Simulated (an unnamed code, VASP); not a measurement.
## Two plane-wave programs on Na

```
Na
1.0
    -1.94409    1.94409    1.94409
     1.94409   -1.94409    1.94409
     1.94409    1.94409   -1.94409
Na
1
Direct
  0.00000 0.00000 0.00000
```

Alike in both runs: task single point; functional LDA; k mesh 18 × 18 × 18; occupations fermi-dirac, width 0.1 eV; no spin polarisation.

```csv
,VASP,unnamed code
version,VASP 6.6.1,unnamed code
potentials or method,"VASP PAW LDA potentials, release 64 (Na_pv), cutoff 520 eV","plane waves (420 eV) with PAW, scalar-relativistic"
valence electrons in the cell,7,9
```

The unnamed code gave:

```
pressure (GPa) : 1.5
```

**Question.** Which values does VASP return?

**Answer.** Pressure (GPa): 1.4.

LDA's correlation is that of Perdew and Zunger in VASP and of Perdew and Wang (1992) in the unnamed code. VASP's potentials hold 7 valence electrons a cell and the unnamed code's 9, so a difference there can come from the potentials and not from the codes.
